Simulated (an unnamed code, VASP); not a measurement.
**One calculation of Yb, two programs**

The input POSCAR:

```
Yb
1.0
    0.0000000000      2.6096620394      2.6096620394
    2.6096620394      0.0000000000      2.6096620394
    2.6096620394      2.6096620394      0.0000000000
Yb
1
Direct
    0.0000000000      0.0000000000      0.0000000000
```

INCAR.step1

```
SYSTEM = Yb
PREC = Accurate
ENCUT = 520
ISMEAR = -1
SIGMA = 0.1
LREAL = .FALSE.
LASPH = .TRUE.
NELM = 80
NBANDS = 18
GGA = PE
ALGO = Normal
EDIFF = 1E-4
LWAVE = .TRUE.
LCHARG = .FALSE.
```

Contents of INCAR.step2:

```
SYSTEM = Yb
PREC = Accurate
ENCUT = 520
EDIFF = 1E-6
ISMEAR = -1
SIGMA = 0.1
LREAL = .FALSE.
LASPH = .TRUE.
NELM = 80
ALGO = Normal
ISIF = 2
LWAVE = .FALSE.
LCHARG = .TRUE.
METAGGA = R2SCAN
LMIXTAU = .TRUE.
LELF = .TRUE.
LVHAR = .TRUE.
NBANDS = 18
ISTART = 1
```

File KPOINTS:

```
regular mesh
0
G
  15 15 15
  0 0 0
```

Input for the unnamed code:

```yaml
crystal:
  lattice:
    - [0.0, 2.6096620394, 2.6096620394]
    - [2.6096620394, 0.0, 2.6096620394]
    - [2.6096620394, 2.6096620394, 0.0]
  atoms:
    - { symbol: Yb, position: [0.0, 0.0, 0.0] }
hamiltonian:
  xc: r2scan
  pseudopotentials:
    kind: paw
    paw:
      Yb: "pseudopotentials/Yb.paw"
basis:
  ecutwfc: 500
  fft_grid_basis: typed
kpoints:
  mp_grid: { grid: [15, 15, 15], shift: [0, 0, 0] }
magnetization:
  spin_polarized: false
scf:
  occupations: { method: fermi_dirac, width: 0.1 }
  lower_state_search: "off"
output:
  stress: true
```

Alike in both runs: task single point; functional r2SCAN; k mesh 15 × 15 × 15; occupations fermi-dirac, width 0.1 eV; no spin polarisation.

|  | VASP | unnamed code |
| --- | --- | --- |
| version | VASP 6.6.1 | unnamed code |
| potentials or method | VASP PAW PBE potentials, release 64 (Yb) | plane waves (500 eV) with PAW, scalar-relativistic |
| plane-wave cutoff (eV) | 520 | 500 |
| valence electrons in the cell | 24 | 24 |

|  | VASP | unnamed code | unnamed code less VASP |
| --- | --- | --- | --- |
| pressure (GPa) | -0.2 | 0.0 | +0.18 |

VASP's potentials were made for PBE, not for r2SCAN. With one functional, cell and mesh, what is left measures potentials, basis and numerics.

Spin-orbit coupling is off throughout.

Run times:

- unnamed code: 6.7 s of wall time on 2 threads of an Arm Neoverse V2, started by `dft run input.yaml --threads 2 --pin off --max-ram 5120MiB --backend cpu --events-out ev --progress --plain --runs-dir out`.

Each run was timed once on a host shared with other jobs, which can slow it. A run may also have computed things that aren't shown. The unnamed code was a development build. These times show the scale of the cost.
